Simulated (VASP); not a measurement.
# Tl (Fm-3m) in VASP: notebook

Runs on Tl. Level: PBEsol. Tasks: single point.

All numbers are computed with VASP 6.6.1; they aren't measurements. Logs are shortened: lines on timing, memory, paths and dates and some standing lists are left out, and cuts for length are marked.

## Step 1: The cell of the first run

It takes space group Fm-3m (No. 225, cubic). The conventional cell has a = 4.535 Å, b = 4.535 Å, c = 4.535 Å, α = 90.00°, β = 90.00°, γ = 90.00°. Tl (site symmetry m-3m) has 12 Tl at 3.21 Å within 4.2 Å.

## Step 2: Single point, PBEsol

Contents of INCAR:

```
PREC = Accurate
ENCUT = 520
EDIFF = 1E-7
ISMEAR = 0
SIGMA = 0.1
LREAL = False
LASPH = True
NELM = 80
ALGO = Normal
ISIF = 2
LWAVE = False
LCHARG = False
GGA = PS
NBANDS = 12
```

Contents of KPOINTS:

```
Automatic mesh
0
Gamma
  6 6 6
```

Contents of POSCAR:

```
Tl
1.0
    0.0000000000      2.2676439787      2.2676439787
    2.2676439787      0.0000000000      2.2676439787
    2.2676439787      2.2676439787      0.0000000000
Tl
1
Direct
    0.0000000000      0.0000000000      0.0000000000
```

Potentials or basis: VASP PAW PBE potentials, release 64 (Tl_d).

Started as:

```bash
$ cat potpaw_PBE.64/Tl_d/POTCAR > POTCAR
$ mpirun -np 1 vasp_std > vasp.out
```

OUTCAR:

```text
PREC = Accurate
   ENCUT = 520
   EDIFF = 1E-7
   ISMEAR = 0
   LREAL = False
   LASPH = True
   NELM = 80
   ISIF = 2
   GGA = PS

 ion  position               nearest neighbor table
   1  0.000  0.000  0.000-

  LATTYP: Found a face centered cubic cell.
 ALAT       =     4.5352879574

  Lattice vectors:

 A1 = (   0.0000000000,   2.2676439787,   2.2676439787)
 A2 = (   2.2676439787,   0.0000000000,   2.2676439787)
 A3 = (   2.2676439787,   2.2676439787,   0.0000000000)

Analysis of symmetry for initial positions (statically):
=====================================================================
 Subroutine PRICEL returns:
 Original cell was already a primitive cell.

 Routine SETGRP: Setting up the symmetry group for a
 face centered cubic supercell.

 Subroutine GETGRP returns: Found 48 space group operations
[... 9 lines left out ...]

 Routine SETGRP: Setting up the symmetry group for a
 face centered cubic supercell.

 Subroutine GETGRP returns: Found 48 space group operations
[... 11 lines left out ...]
                                     Primitive cell

  volume of cell :      23.3214

  direct lattice vectors                    reciprocal lattice vectors
     0.000000000  2.267643979  2.267643979    -0.220493166  0.220493166  0.220493166
     2.267643979  0.000000000  2.267643979     0.220493166 -0.220493166  0.220493166
     2.267643979  2.267643979  0.000000000     0.220493166  0.220493166 -0.220493166

  length of vectors
     3.206932869  3.206932869  3.206932869     0.381905366  0.381905366  0.381905366

  position of ions in fractional coordinates (direct lattice)
     0.000000000  0.000000000  0.000000000

  ion indices of the primitive-cell ions
   primitive index   ion index
                 1           1

----------------------------------------------------------------------------------------

 KPOINTS: Automatic mesh

Automatic generation of k-mesh.
 Grid dimensions read from file:
 generate k-points for:    6    6    6

 Generating k-lattice:

  Cartesian coordinates                     Fractional coordinates (reciprocal lattice)
    -0.036748861  0.036748861  0.036748861     0.166666667  0.000000000  0.000000000
     0.036748861 -0.036748861  0.036748861     0.000000000  0.166666667  0.000000000
     0.036748861  0.036748861 -0.036748861     0.000000000  0.000000000  0.166666667

  Length of vectors
     0.063650894  0.063650894  0.063650894

  Shift w.r.t. Gamma in fractional coordinates (k-lattice)
     0.000000000  0.000000000  0.000000000

 Subroutine IBZKPT returns following result:
 ===========================================

 Found     16 irreducible k-points:

 Following reciprocal coordinates:
            Coordinates               Weight
  0.000000  0.000000  0.000000      1.000000
  0.166667  0.000000  0.000000      8.000000
  0.333333  0.000000  0.000000      8.000000
  0.500000  0.000000  0.000000      4.000000
  0.166667  0.166667  0.000000      6.000000
  0.333333  0.166667  0.000000     24.000000
[... 8 lines left out ...]
 -0.333333  0.333333  0.166667     24.000000
 -0.333333  0.500000  0.166667     12.000000
   k-points           NKPTS =     16   k-points in BZ     NKDIM =     16   number of bands    NBANDS=     12
   number of dos      NEDOS =    301   number of ions     NIONS =      1
   total plane-waves  NPLWV =  13824
   dimension x,y,z NGX =    24 NGY =   24 NGZ =   24
   dimension x,y,z NGXF=    48 NGYF=   48 NGZF=   48
   ions per type =               1
   NGX,Y,Z   is equivalent  to a cutoff of  12.44, 12.44, 12.44 a.u.
   NGXF,Y,Z  is equivalent  to a cutoff of  24.88, 24.88, 24.88 a.u.
 SYSTEM =  unknown system
   PREC   = accura    normal or accurate (medium, high low for compatibility)
   ISTART =      0    job   : 0-new  1-cont  2-samecut
   ICHARG =      2    charge: 1-file 2-atom 10-const
   ISPIN  =      1    spin polarized calculation?
   LNONCOLLINEAR =      F non collinear calculations
   LSORBIT =      F    spin-orbit coupling
   LASPH  =      T    aspherical Exc in radial PAW
   ENCUT  =  520.0 eV  38.22 Ry    6.18 a.u.   5.96  5.96  5.96*2*pi/ulx,y,z
   NELM   =     80;   NELMIN=  2; NELMDL= -5     # of ELM steps
   EDIFF  = 0.1E-06   stopping-criterion for ELM
   LREAL  =      F    real-space projection
   EDIFFG = 0.1E-05   stopping-criterion for IOM
   NSW    =      0    number of steps for IOM
   IBRION =     -1    ionic relax: 0-MD 1-quasi-New 2-CG
   NFREE  =      0    steps in history (QN), initial steepest desc. (CG)
   ISIF   =      2    stress and relaxation
   ISYM   =      2    0-nonsym 1-usesym 2-fastsym
   POTIM  = 0.5000    time-step for ionic-motion
   TEBEG  =    0.0;   TEEND  =   0.0 temperature during run
   PSTRESS=    0.0 pullay stress
   NELECT =      13.0000    total number of electrons
   NUPDOWN=      -1.0000    fix difference up-down
   EMIN   =  10.00;   EMAX   =-10.00  energy-range for DOS
   EFERMI =   0.00;   METHOD = LEGACY
   ISMEAR =     0;   SIGMA  =   0.10  broadening in eV -4-tet -1-fermi 0-gaus
   EFERMI_NEDOS =   21; number of points for ismear=-14 and -15
   IALGO  =     38    algorithm
   IMIX   =      4    mixing-type and parameters
     AMIX     =   0.40;   BMIX     =  1.00
     AMIX_MAG =   1.60;   BMIX_MAG =  1.00
  volume/ion in A,a.u.               =      23.32       157.38
  Fermi-wavevector in a.u.,A,eV,Ry     =   1.347321  2.546068 24.698300  1.815274
  Thomas-Fermi vector in A             =   2.475081
   LORBIT       =      0    0 simple, 1 ext, 2 COOP (PROOUT), +10 PAW based schemes
   GGA     = PS    functional components
   LHFCALC =     F    Hartree Fock is set to
   AEXX    =    0.0000 exact exchange contribution
   IVDW    =     0    specifies the selected vdW correction
   LEPSILON=     F    determine dielectric tensor
   LRPA    =     F    only Hartree local field effects (RPA)
 non-spin polarized calculation
 Gauss-broadening in eV      SIGMA  =   0.10
  energy-cutoff  :      520.00
  volume of cell :       23.32
 maximum number of plane-waves:       636
   NGX = 11   NGY = 11   NGZ = 11

 number of electron      13.0000004 magnetization

 Free energy of the ion-electron system (eV)
  ---------------------------------------------------
  ext. energy  EPLUGINS =         0.00000000
  ---------------------------------------------------
  free energy    TOTEN  =        -2.43805038 eV

  energy without entropy =       -2.42927446  energy(sigma->0) =       -2.43366242

 E-fermi :   8.7638     XC(G=0): -11.4262

 val. band max:        8.7445841538   @ k =   0.5000   0.3333   0.0000
 cond. band min:       8.8422913187   @ k =  -0.3333   0.3333   0.0000
 fundamental gap:      0.0977071649
 Fermi energy:         8.7638091870

 k-point     1 :       0.0000    0.0000    0.0000
  band No.  band energies     occupation
      1      -3.1392      2.00000
      2      -3.1392      2.00000
      3      -3.1392      2.00000
      4      -2.8627      2.00000
      5      -2.6733      2.00000
      6      -2.6733      2.00000
      7      19.9021      0.00000
      8      20.7821      0.00000
      9      20.7821      0.00000
     10      20.7821      0.00000
     11      25.4236      0.00000
     12      26.0685      0.00000

 k-point     2 :       0.1667    0.0000    0.0000
  band No.  band energies     occupation
      1      -3.2480      2.00000
      2      -3.0503      2.00000
      3      -3.0503      2.00000
      4      -2.6700      2.00000
      5      -2.6700      2.00000
      6      -2.0799      2.00000
      7      15.6940      0.00000
      8      20.1972      0.00000
      9      20.3015      0.00000
     10      20.3015      0.00000
     11      24.2663      0.00000
     12      25.4870      0.00000

 k-point     3 :       0.3333    0.0000    0.0000
  band No.  band energies     occupation
      1      -3.4953      2.00000
      2      -3.0702      2.00000
      3      -3.0702      2.00000
      4      -2.4429      2.00000
      5      -2.4429      2.00000
      6       0.2915      2.00000
      7       9.5017      0.00000
      8      19.0753      0.00000
      9      19.0753      0.00000
     10      19.7758      0.00000
     11      23.7070      0.00000
     12      24.4068      0.00000

 k-point     4 :       0.5000    0.0000    0.0000
  band No.  band energies     occupation
      1      -3.6154      2.00000
      2      -3.1266      2.00000
      3      -3.1266      2.00000
      4      -2.2707      2.00000
      5      -2.2707      2.00000
      6       3.5740      2.00000
      7       4.8878      2.00000
      8      18.3914      0.00000
      9      18.3914      0.00000
     10      19.3224      0.00000
     11      23.8813      0.00000
     12      24.1298      0.00000

 k-point     5 :       0.1667    0.1667    0.0000
  band No.  band energies     occupation
      1      -3.2985      2.00000
      2      -2.9247      2.00000
      3      -2.9247      2.00000
      4      -2.9242      2.00000
      5      -2.5814      2.00000
      6      -1.8298      2.00000
      7      17.9527      0.00000
      8      17.9527      0.00000
      9      18.1419      0.00000
     10      19.5282      0.00000
     11      21.2688      0.00000
     12      27.0836      0.00000
[... 108 lines left out ...]
      1      -3.7528      2.00000
      2      -3.6466      2.00000
      3      -2.2968      2.00000
      4      -2.1665      2.00000
      5      -2.1665      2.00000
      6       5.7659      2.00000
      7       6.2191      2.00000
      8      13.2115      0.00000
      9      13.2115      0.00000
     10      17.4653      0.00000
     11      18.9869      0.00000
     12      30.2132      0.00000

 k-point    14 :       0.5000    0.3333    0.1667
  band No.  band energies     occupation
      1      -3.3482      2.00000
      2      -3.2049      2.00000
      3      -2.9162      2.00000
      4      -2.4545      2.00000
      5      -2.4529      2.00000
      6       2.2259      2.00000
      7      10.3609      0.00000
      8      11.9294      0.00000
      9      14.7658      0.00000
     10      21.5752      0.00000
     11      22.3526      0.00000
     12      25.4199      0.00000

 k-point    15 :      -0.3333    0.3333    0.1667
  band No.  band energies     occupation
      1      -3.2753      2.00000
      2      -3.2116      2.00000
      3      -2.8824      2.00000
      4      -2.6537      2.00000
      5      -2.2774      2.00000
      6       4.7424      2.00000
      7       7.3224      2.00000
      8      11.3174      0.00000
      9      13.3438      0.00000
     10      21.5337      0.00000
     11      24.2534      0.00000
     12      27.1216      0.00000

 k-point    16 :      -0.3333    0.5000    0.1667
  band No.  band energies     occupation
      1      -3.4403      2.00000
      2      -3.4069      2.00000
      3      -2.6700      2.00000
      4      -2.4976      2.00000
      5      -2.1662      2.00000
      6       5.7886      2.00000
      7       7.6001      2.00000
      8      10.7612      0.00000
      9      11.4776      0.00000
     10      21.6272      0.00000
     11      21.9613      0.00000
     12      27.0764      0.00000

------------------------ aborting loop because EDIFF is reached ----------------------------------------

  FORCE on cell =-STRESS in cart. coord.  units (eV):
  Direction    XX          YY          ZZ          XY          YZ          ZX
  --------------------------------------------------------------------------------------
  -------------------------------------------------------------------------------------
  Total        1.8708179      1.8708179      1.8708179     -0.0000000      0.0000000     -0.0000000
  in kB      128.5249635    128.5249635    128.5249635     -0.0000000      0.0000000     -0.0000000
  external PRESSURE =     128.5249635 kB  Pullay stress =       0.0000000 kB

 VOLUME and BASIS-vectors are now :
 -----------------------------------------------------------------------------
  energy-cutoff  :      520.00
  volume of cell :       23.32
      direct lattice vectors                 reciprocal lattice vectors
     0.000000000  2.267643979  2.267643979    -0.220493166  0.220493166  0.220493166
     2.267643979  0.000000000  2.267643979     0.220493166 -0.220493166  0.220493166
     2.267643979  2.267643979  0.000000000     0.220493166  0.220493166 -0.220493166

 POSITION                                       TOTAL-FORCE (eV/Angst)
 -----------------------------------------------------------------------------------
      0.00000      0.00000      0.00000         0.000000     -0.000000      0.000000
 -----------------------------------------------------------------------------------
    total drift:                               -0.000000      0.000000     -0.000000

  FREE ENERGIE OF THE ION-ELECTRON SYSTEM (eV)
  ---------------------------------------------------
  free  energy   TOTEN  =        -2.4380503799 eV

  energy  without entropy=       -2.4292744585  energy(sigma->0) =       -2.43366242
```

Run time: 2.6 s. Hardware: 1 thread of Intel Xeon 6975P-C (Granite Rapids), shared host; peak memory 0.13 GiB.

Results:

| Quantity | Value |
| --- | --- |
| Free energy | -2.4381 eV |
| Pressure | 12.9 GPa |

Levels at points of the mesh, in eV from the Fermi level:
```csv
k point,band 2,band 3,band 4,band 5,band 6,band 7,band 8,band 9,band 10,band 11
"(0.00, 0.00, 0.00)",-11.90,-11.90,-11.63,-11.44,-11.44,11.14,12.02,12.02,12.02,16.66
"(0.50, 0.00, 0.00)",-11.89,-11.89,-11.03,-11.03,-5.19,-3.88,9.63,9.63,10.56,15.12
"(0.50, 0.50, 0.00)",-12.41,-11.06,-10.93,-10.93,-3.00,-2.54,4.45,4.45,8.70,10.22
```

Caveat: the k points lie up to 0.40 Å⁻¹ apart; the PAW data sets were made with another functional, which shifts forces and pressure a little; spin-orbit coupling is left out, which moves the levels of the heavy elements.

## Step 3: Single point, PBEsol

This run uses another cell than the first one, of 28.52 Å³/atom, 1.223 times its volume.

Contents of INCAR:

```
PREC     = Accurate       # precision mode
ENCUT    = 520            # plane-wave cutoff, eV
EDIFF    = 1E-7           # SCF threshold, eV
ISMEAR   = 0              # smearing method
SIGMA    = 0.1            # smearing width, eV
LREAL    = False          # projectors in reciprocal space
LASPH    = True           # aspherical terms in the spheres
NELM     = 60             # most SCF steps
ALGO     = Normal         # electronic algorithm
ISIF     = 2              # what is computed and relaxed
LWAVE    = False          # write WAVECAR
LCHARG   = False          # write CHGCAR
GGA      = PS             # functional
NBANDS   = 12             # bands
```

Contents of KPOINTS:

```
regular mesh
0
Gamma
  8 8 8
```

Contents of POSCAR:

```
Tl
1.0
    0.0000000000      2.4250872524      2.4250872524
    2.4250872524      0.0000000000      2.4250872524
    2.4250872524      2.4250872524      0.0000000000
Tl
1
Direct
    0.0000000000      0.0000000000      0.0000000000
```

Potentials or basis: VASP PAW PBE potentials, release 64 (Tl_d).

Started as:

```bash
$ cat potpaw_PBE.64/Tl_d/POTCAR > POTCAR
$ mpirun -np 1 vasp_std > vasp.out
```

It took 5.3 s on 1 thread of Intel Xeon 6975P-C (Granite Rapids), shared host; peak memory 0.15 GiB.

The run converged. Its results:

```
Free energy : -2.6134 eV
Pressure    : -0.1 GPa
```

Levels at points of the mesh, in eV from the Fermi level:
| k point | band 4 | band 5 | band 6 | band 7 | band 8 | band 9 |
| --- | --- | --- | --- | --- | --- | --- |
| (0.00, 0.00, 0.00) | -11.35 | -11.35 | -10.17 | 10.21 | 10.21 | 10.21 |
| (0.50, 0.00, 0.00) | -11.10 | -11.10 | -5.41 | -3.04 | 8.14 | 8.14 |
| (0.50, 0.50, 0.00) | -11.03 | -11.03 | -3.69 | -1.95 | 3.96 | 3.96 |

Caveat: the PAW data sets were made with another functional, which shifts forces and pressure a little; spin-orbit coupling is left out, which moves the levels of the heavy elements.

## Step 4: Single point, PBEsol

Contents of INCAR:

```
PREC = Accurate
ENCUT = 520
EDIFF = 1E-7
ISMEAR = 0
SIGMA = 0.1
LREAL = False
LASPH = True
NELM = 80
ALGO = Normal
ISIF = 2
LWAVE = False
LCHARG = False
GGA = PS
NBANDS = 12
```

Contents of KPOINTS:

```
Automatic mesh
0
Gamma
  6 6 6
```

Contents of POSCAR:

```
Tl
1.0
    0.0000000000      2.2676439788      2.2676439788
    2.2676439788      0.0000000000      2.2676439788
    2.2676439788      2.2676439788      0.0000000000
Tl
1
Direct
    0.0000000000      0.0000000000      0.0000000000
```

Started as:

```bash
$ cat potpaw_PBE.64/Tl_d/POTCAR > POTCAR
$ mpirun -np 1 vasp_std > vasp.out
```

Run time: 6.7 s. Hardware: 1 thread of AMD EPYC 7R43 (Zen 3), shared host; peak memory 0.1 GiB.

The run converged. Its results:

```yaml
Free_energy: -2.4381 eV
Pressure: 12.9 GPa
```

Levels at points of the mesh, in eV from the Fermi level:
```tsv
k point	band 2	band 3	band 4	band 5	band 6	band 7	band 8	band 9	band 10	band 11
(0.00, 0.00, 0.00)	-11.90	-11.90	-11.63	-11.44	-11.44	11.14	12.02	12.02	12.02	16.66
(0.50, 0.00, 0.00)	-11.89	-11.89	-11.03	-11.03	-5.19	-3.88	9.63	9.63	10.56	15.12
(0.50, 0.50, 0.00)	-12.41	-11.06	-10.93	-10.93	-3.00	-2.54	4.45	4.45	8.70	10.22
```

Caveat: the k points lie up to 0.40 Å⁻¹ apart; the PAW data sets were made with another functional, which shifts forces and pressure a little; spin-orbit coupling is left out, which moves the levels of the heavy elements.

## Step 5: Single point, PBEsol

This run uses another cell than the first one, of 28.52 Å³/atom, 1.223 times its volume.

Contents of INCAR:

```
PREC     = Accurate       # precision mode
ENCUT    = 520            # plane-wave cutoff, eV
EDIFF    = 1E-7           # SCF threshold, eV
ISMEAR   = 0              # smearing method
SIGMA    = 0.1            # smearing width, eV
LREAL    = False          # projectors in reciprocal space
LASPH    = True           # aspherical terms in the spheres
NELM     = 60             # most SCF steps
ALGO     = Normal         # electronic algorithm
ISIF     = 2              # what is computed and relaxed
LWAVE    = False          # write WAVECAR
LCHARG   = False          # write CHGCAR
GGA      = PS             # functional
NBANDS   = 12             # bands
```

Contents of KPOINTS:

```
regular mesh
0
Gamma
  8 8 8
```

Contents of POSCAR:

```
Tl
1.0
    0.0000000000      2.4250872563      2.4250872563
    2.4250872563      0.0000000000      2.4250872563
    2.4250872563      2.4250872563      0.0000000000
Tl
1
Direct
    0.0000000000      0.0000000000      0.0000000000
```

Started as:

```bash
$ cat potpaw_PBE.64/Tl_d/POTCAR > POTCAR
$ mpirun -np 1 vasp_std > vasp.out
```

It took 15 s on 1 thread of AMD EPYC 7R43 (Zen 3), shared host; peak memory 0.12 GiB.

It converged, with:

| Property | Result |
| --- | --- |
| Free energy | -2.6134 eV |
| Pressure | -0.1 GPa |

Levels at points of the mesh, in eV from the Fermi level:
```
           k point  band 2  band 3  band 4  band 5  band 6  band 7  band 8  band 9  band 10  band 11
(0.00, 0.00, 0.00)  -11.63  -11.63  -11.35  -11.35  -10.17   10.21   10.21   10.21    10.85    14.25
(0.50, 0.00, 0.00)  -11.62  -11.62  -11.10  -11.10   -5.41   -3.04    8.14    8.14    10.26    12.46
(0.50, 0.50, 0.00)  -11.89  -11.11  -11.03  -11.03   -3.69   -1.95    3.96    3.96     7.41     8.83
```

Caveat: the PAW data sets were made with another functional, which shifts forces and pressure a little; spin-orbit coupling is left out, which moves the levels of the heavy elements.
